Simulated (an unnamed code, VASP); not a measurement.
**Mn3Si: VASP beside the unnamed code**

```
CELL_PARAMETERS angstrom
0.00000 2.89865 2.89865
2.89865 0.00000 2.89865
2.89865 2.89865 0.00000
ATOMIC_POSITIONS crystal
Mn 0.75000 0.75000 0.75000
Mn 0.25000 0.25000 0.25000
Mn 0.50000 0.50000 0.50000
Si 0.00000 0.00000 0.00000
```

Change from the starting cell: volume scaled by 1.04.

Alike in both runs: task single point; functional PBEsol; k mesh 8 × 8 × 8; occupations fermi-dirac, width 0.05 eV; collinear spin.

```csv
,VASP,unnamed code
version,VASP 6.6.1,unnamed code
potentials or method,"VASP PAW PBE potentials, release 64 (Mn_pv, Si), cutoff 540 eV","all-electron LAPW, scalar-relativistic"
```

The unnamed code gave:

```
gap on the k mesh at the Fermi level (eV)                     : none
pressure (GPa)                                                : -21.5
net moment per atom (μB)                                      : 0.25
size of the moment on the site where the two differ most (μB) : 0.93
```

Q: What did VASP give for the same quantities?

A: gap on the k mesh at the Fermi level (eV): none; pressure (GPa): -21.3; net moment per atom (μB): 0.25; size of the moment on the site where the two differ most (μB): 0.94.

VASP's potentials were made for PBE, not for PBEsol. Site moments also hang on the region over which each program counts them. A gap of «none» marks a metal or a gap that the smearing closes. The unnamed code ran all-electron here, and VASP with PAW potentials.

Time and hardware:

|  | VASP | unnamed code |
| --- | --- | --- |
| wall time | not given | 14 s |
| run on | 4 cores (one MPI rank each) | 4 threads |
| processor | AMD EPYC 9R45 (Zen 5) | Intel Xeon 6975P-C (Granite Rapids) |
| launch command | `mpirun -np 4 vasp_std > vasp.out` | `dft run input.yaml --threads 4 --pin off --max-ram 12288MiB --backend cpu --events-out ev --progress --plain --runs-dir out` |

Each run was timed once on a shared host, so it is rough. A time includes anything else that the run computed. The unnamed code was a development build.
